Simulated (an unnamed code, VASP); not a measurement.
# MoW2C4 in VASP and in the unnamed code

```
Mo W C
1.0
     3.29954   -3.58106    0.00000
     3.29954    3.58106    0.00000
     0.00000    0.00000    4.51127
Mo W C
1 2 4
Direct
  0.50000 0.50000 0.00000
  0.16159 0.16159 0.00000
  0.83841 0.83841 0.00000
  0.72905 0.72905 0.50000
  0.27095 0.27095 0.50000
  0.21721 0.78279 0.00000
  0.78279 0.21721 0.00000
```

Alike in both runs: task relaxation of cell and atoms; functional PBE; k mesh 4 × 4 × 4; occupations gaussian, width 0.2 eV; no spin polarisation.

|  | VASP | unnamed code |
| --- | --- | --- |
| version | VASP 6.6.1 | unnamed code |
| potentials or method | VASP PAW PBE potentials, release 64 (Mo_sv, W_sv, C) | scalar-relativistic, plane waves, PAW |
| plane-wave cutoff (eV) | 600 | 420 |
| valence electrons in the cell | 58 | 58 |

|  | VASP | unnamed code | unnamed code less VASP |
| --- | --- | --- | --- |
| gap on the k mesh at the Fermi level, each at its own relaxed structure (eV) | none | none | - |
| relaxed volume (Å³/atom) | 13.28 | 13.25 | -0.025 |
| relaxed length of the cell vector where the two differ most in proportion (Å) | 3.048 | 3.043 | -0.0049 |

A gap of «none» marks a metal or a gap that the smearing closes.

Spin-orbit coupling is off throughout.

Run times:

- unnamed code: 77 s of wall time on 1 thread of an Intel Xeon at 2.7 GHz, started by `dft run input.yaml --threads 1 --pin off --max-ram 2560MiB --backend cpu --events-out ev --progress --plain --runs-dir out`.

Each time is that of a single run on a host shared with other jobs, which can slow it. The unnamed code's time covers its whole relaxation, of 14 steps. The unnamed code was a development build. These times show the scale of the cost.
